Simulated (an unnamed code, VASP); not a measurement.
One calculation of Sc, two programs

```
Sc
1.0
     3.32695    0.00000    0.00000
    -1.66348    2.88123    0.00000
     0.00000    0.00000    5.12525
Sc
2
Direct
  0.33333 0.66667 0.25000
  0.66667 0.33333 0.75000
```

Alike in both runs: functional PBE; k mesh 6 × 6 × 4; occupations gaussian, width 0.1 eV; no spin polarisation.

The unnamed code relaxed the structure, and its values are those at the end. VASP's run is a single point on that final structure, the one shown.

|  | VASP | unnamed code |
| --- | --- | --- |
| version | VASP 6.6.1 | unnamed code |
| potentials or method | VASP PAW PBE potentials, release 64 (Sc_sv) | scalar-relativistic, plane waves, PAW |
| plane-wave cutoff (eV) | 520 | 420 |
| valence electrons in the cell | 22 | 22 |

```tsv
	VASP	unnamed code	unnamed code less VASP
gap on the k mesh at the Fermi level (eV)	none	none	-
pressure (GPa)	0.0	0.0	-0.03
```

A gap of «none» marks a metal or a gap that the smearing closes. The functional is the same, so the differences come from potentials, cutoffs and numerics.

The k mesh is coarse, so the values compare programs but aren't converged.
